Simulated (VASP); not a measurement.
# AlNi (P4mm) in VASP: a series of runs, part 2 of 2

VASP 6.6.1.

### Step 5. Single point, PBE (atoms displaced along a vibrational mode, the cell strained)

Input file INCAR:

```
SYSTEM = AlNi
PREC = Accurate ; ENCUT = 520
EDIFF = 1E-7 ; ISMEAR = 0
SIGMA = 0.15 ; LREAL = .FALSE.
LASPH = .TRUE. ; NELM = 100
ALGO = Normal ; ISIF = 2
LWAVE = .FALSE. ; LCHARG = .FALSE.
GGA = PE ; NBANDS = 14
```

Input file KPOINTS:

```
Automatic mesh
0
G
  16 16 16
  0 0 0
```

Input file POSCAR:

```
AlNi
1.0
    2.8444152934      0.0000000000      0.0000000000
    0.0000000000      2.8444152934      0.0000000000
    0.0000000000      0.0000000000      2.8444152934
Al Ni
1 1
Direct
    0.0000000000      0.0000000000     -0.0138277980
    0.5000000000      0.5000000000      0.5063566817
```

Command:

```bash
$ cat potpaw_PBE.64/Al/POTCAR potpaw_PBE.64/Ni/POTCAR > POTCAR
$ mpirun -np 1 vasp_std > vasp.out
```

Run time: 3.3 min. Hardware: 1 thread of AMD EPYC 7R13, shared host; peak memory 0.22 GiB.

The run converged. Its results:

| Item | Value |
| --- | --- |
| Free energy | -10.4998 eV |
| Pressure | 9.3 GPa |
| Largest force | 0.398 eV/Å |
| Band gap on the k mesh | zero (an odd number of electrons rules out a gap without spin polarisation) |

Forces in eV/Å, atoms in the order of the input:
```
Al   0.000  0.000  0.398
Ni   0.000  0.000 -0.398
```

Stress tensor (GPa, compression positive):
```
9.33 0.00 0.00
0.00 9.33 0.00
0.00 0.00 9.12
```

Levels at points of the mesh, in eV from the Fermi level:
| k point | band 3 | band 4 | band 5 | band 6 | band 7 | band 8 | band 9 | band 10 | band 11 | band 12 |
| --- | --- | --- | --- | --- | --- | --- | --- | --- | --- | --- |
| (0.00, 0.00, 0.00) | -3.42 | -1.63 | -1.62 | -1.62 | 5.67 | 5.67 | 5.67 | 8.25 | 8.26 | 14.42 |
| (0.50, 0.00, 0.00) | -2.91 | -2.37 | -2.36 | -1.53 | -0.67 | 8.33 | 10.21 | 10.23 | 11.24 | 11.27 |
| (0.00, 0.00, 0.50) | -2.91 | -2.36 | -2.36 | -1.53 | -0.66 | 8.33 | 10.20 | 10.20 | 11.28 | 11.28 |
| (0.50, 0.50, 0.00) | -3.00 | -3.00 | -2.18 | -2.18 | -1.07 | 1.55 | 2.65 | 12.72 | 15.23 | 15.23 |
| (0.00, 0.50, 0.50) | -2.99 | -2.97 | -2.19 | -2.19 | -1.06 | 1.55 | 2.65 | 12.71 | 15.43 | 15.44 |
| (0.50, 0.50, 0.50) | -4.29 | -1.03 | -1.03 | 1.96 | 1.96 | 1.98 | 3.98 | 4.62 | 4.62 | 4.68 |

Caveat: the cell differs from its parent crystal (atoms displaced along a vibrational mode, the cell strained); the cell stands under pressure.

### Step 6. Single point, PBE (atoms displaced along a vibrational mode, the cell strained)

Input file INCAR:

```
ALGO     = Normal         # electronic algorithm
EDIFF    = 1E-6           # SCF threshold, eV
ENCUT    = 520            # plane-wave cutoff, eV
GGA      = PE             # functional
ISIF     = 2              # what is computed and relaxed
ISMEAR   = 0              # smearing method
LASPH    = True           # aspherical terms in the spheres
LCHARG   = False          # write CHGCAR
LREAL    = False          # projectors in reciprocal space
LWAVE    = False          # write WAVECAR
NBANDS   = 14             # bands
NELM     = 100            # most SCF steps
PREC     = Accurate       # precision mode
SIGMA    = 0.15           # smearing width, eV
```

Input file KPOINTS:

```
k-points
0
Gamma
  16 16 16
```

Input file POSCAR:

```
AlNi
1.0
    2.8687141731      0.0000000000      0.0000000000
    0.0000000000      2.8687141731      0.0000000000
    0.0000000000      0.0000000000      2.8687141731
Al Ni
1 1
Direct
    0.0000000000      0.0000000000     -0.0069138990
    0.5000000000      0.5000000000      0.5031783409
```

Potentials or basis: VASP PAW PBE potentials, release 64 (Al, Ni).

Command:

```bash
$ cat potpaw_PBE.64/Al/POTCAR potpaw_PBE.64/Ni/POTCAR > POTCAR
$ mpirun -np 1 vasp_std > vasp.out
```

OUTCAR:

```text
EDIFF = 1E-6
   ENCUT = 520
   GGA = PE
   ISIF = 2
   ISMEAR = 0
   LASPH = True
   LREAL = False
   NELM = 100
   PREC = Accurate

 ion  position               nearest neighbor table
   1  0.000  0.000  0.993-   2 2.47   2 2.47   2 2.47   2 2.47   2 2.50   2 2.50   2 2.50   2 2.50

   2  0.500  0.500  0.503-   1 2.47   1 2.47   1 2.47   1 2.47   1 2.50   1 2.50   1 2.50   1 2.50

  LATTYP: Found a simple cubic cell.
 ALAT       =     2.8687141731

  Lattice vectors:

 A1 = (   2.8687141731,   0.0000000000,   0.0000000000)
 A2 = (   0.0000000000,   2.8687141731,   0.0000000000)
 A3 = (   0.0000000000,   0.0000000000,   2.8687141731)

Analysis of symmetry for initial positions (statically):
=====================================================================
 Subroutine PRICEL returns:
 Original cell was already a primitive cell.

 Routine SETGRP: Setting up the symmetry group for a
 simple cubic supercell.

 Subroutine GETGRP returns: Found  8 space group operations
 (whereof  8 operations were pure point group operations)
 out of a pool of 48 trial point group operations.

The static configuration has the point symmetry C_4v.

[... 175 lines left out ...]
      6       8.6299      2.00000
      7      15.7510      0.00000
      8      15.7510      0.00000
      9      15.7514      0.00000
     10      18.3640      0.00000
     11      18.3645      0.00000
     12      24.1641      0.00000
     13      31.2649      0.00000
     14      31.2701      0.00000
[... 377 lines left out ...]
      1      -0.3154      2.00000
      2       6.7981      2.00000
      3       7.0530      2.00000
      4       8.3419      2.00000
      5       8.3860      2.00000
      6       8.6286      2.00000
      7      12.2489      0.00000
      8      15.7200      0.00000
      9      16.6699      0.00000
     10      18.9670      0.00000
     11      21.5650      0.00000
     12      26.4189      0.00000
     13      26.7187      0.00000
     14      27.3949      0.00000

 [... further k-points ...]

------------------------ aborting loop because EDIFF is reached ----------------------------------------

  FORCE on cell =-STRESS in cart. coord.  units (eV):
  Direction    XX          YY          ZZ          XY          YZ          ZX
  --------------------------------------------------------------------------------------
  -------------------------------------------------------------------------------------
  Total        0.6329738      0.6329738      0.6261755      0.0000000      0.0000000      0.0000000
  in kB       42.9570543     42.9570543     42.4956806      0.0000000      0.0000000      0.0000000
  external PRESSURE =      42.8032631 kB  Pullay stress =       0.0000000 kB

 VOLUME and BASIS-vectors are now :
 -----------------------------------------------------------------------------
  energy-cutoff  :      520.00
  volume of cell :       23.61
      direct lattice vectors                 reciprocal lattice vectors
     2.868714173  0.000000000  0.000000000     0.348588231  0.000000000  0.000000000
     0.000000000  2.868714173  0.000000000     0.000000000  0.348588231  0.000000000
     0.000000000  0.000000000  2.868714173     0.000000000  0.000000000  0.348588231

 POSITION                                       TOTAL-FORCE (eV/Angst)
 -----------------------------------------------------------------------------------
      0.00000      0.00000      2.84888        -0.000000      0.000000      0.182233
      1.43436      1.43436      1.44347         0.000000     -0.000000     -0.182233
 -----------------------------------------------------------------------------------
    total drift:                                0.000000     -0.000000     -0.000386

  FREE ENERGIE OF THE ION-ELECTRON SYSTEM (eV)
  ---------------------------------------------------
  free  energy   TOTEN  =       -10.5330920459 eV

  energy  without entropy=      -10.5245133934  energy(sigma->0) =      -10.52880272
```

stdout:

```text
POSCAR found type information on POSCAR AlNi
 POSCAR found :  2 types and       2 ions
 scaLAPACK will be used
 LDA part: xc-table for (Slater+PW92), standard interpolation
 POSCAR, INCAR and KPOINTS ok, starting setup
 FFT: planning ... GRIDC
 FFT: planning ... GRID_SOFT
 FFT: planning ... GRID
 WAVECAR not read
 entering main loop
```

It took 2.7 min on 1 thread of AMD EPYC 7R13, shared host; peak memory 0.22 GiB.

What came out:

| Property | Result |
| --- | --- |
| Free energy | -10.5331 eV |
| Pressure | 4.3 GPa |
| Largest force | 0.182 eV/Å |
| Band gap on the k mesh | zero (an odd number of electrons rules out a gap without spin polarisation) |

Forces in eV/Å, atoms in the order of the input:
```
Al   0.000  0.000  0.182
Ni   0.000  0.000 -0.182
```

Caveat: the cell differs from its parent crystal (atoms displaced along a vibrational mode, the cell strained); the cell stands under pressure. Spin polarisation is off, so any magnetic state and its effect on volume and gap are missing.

### Step 7. The runs side by side

| cell | gap on the mesh (eV) | pressure (GPa) | largest force (eV/Å) |
| --- | --- | --- | --- |
| a = 2.844 Å, 2 atoms, atomic positions A | none | 9.6 | 0.60 |
| a = 2.844 Å, 2 atoms, atomic positions B | none | 9.0 | 0.20 |
| a = 2.844 Å, 2 atoms, atomic positions C | none | 10.0 | 0.80 |
| a = 2.844 Å, 2 atoms, atomic positions D | none | 9.3 | 0.40 |
| a = 2.869 Å, 2 atoms, atomic positions B | none | 4.3 | 0.18 |

Alike in all rows: task single point; level PBE; potentials or basis VASP PAW PBE potentials, release 64 (Al, Ni); no spin polarisation; k mesh 16 × 16 × 16; cutoff (eV) 520; smearing gaussian 0.15 eV.

Caveats: the cell stands under pressure.

Absolute energies hang on the potentials; compare differences alone.
